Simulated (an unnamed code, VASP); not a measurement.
**Tl: VASP beside the unnamed code**

```
CELL_PARAMETERS angstrom
2.60844 0.00000 0.00000
-1.30422 2.25897 0.00000
0.00000 0.00000 4.27399
ATOMIC_POSITIONS crystal
Tl 0.33333 0.66667 0.25000
Tl 0.66667 0.33333 0.75000
```

Change from the starting cell: volume scaled by 0.4, crystal datasets.

Alike in both runs: task single point; functional PBE; k mesh 14 × 14 × 8; occupations fermi-dirac, width 0.1 eV; no spin polarisation.

```csv
,VASP,unnamed code
version,VASP 6.6.1,unnamed code
potentials or method,"VASP PAW PBE potentials, release 64 (Tl_d), cutoff 520 eV","all-electron PAW with datasets made for the crystal, scalar-relativistic"
```

The unnamed code gave:

| Property | Result |
| --- | --- |
| pressure (GPa) | 294.0 |
| traceless stress, the component that is largest in VASP (GPa) | -0.50 |

Task: Which values does VASP return?

Result: Pressure (GPa): 295.3; traceless stress, the component that is largest in VASP (GPa): -0.53.

Both programs put the cell under a high pressure, so it lies far from rest at this level. The unnamed code ran all-electron here, and VASP with PAW potentials. The unnamed code's warnings: printed levels off.

Neither program's run includes spin-orbit coupling. Noted on VASP's run: the cell as given lies far from equilibrium.

How long it took:

- unnamed code: 21 s of wall time on 1 thread of an Intel Xeon Platinum 8488C (Sapphire Rapids), started by `dft run input.yaml --threads 1 --pin off --max-ram 2048MiB --backend cpu --events-out ev --progress --plain --runs-dir out`.

Each run was timed once on a host shared with other jobs, which can slow it. A time includes anything else that the run computed. The unnamed code was a development build. These times show the scale of the cost.
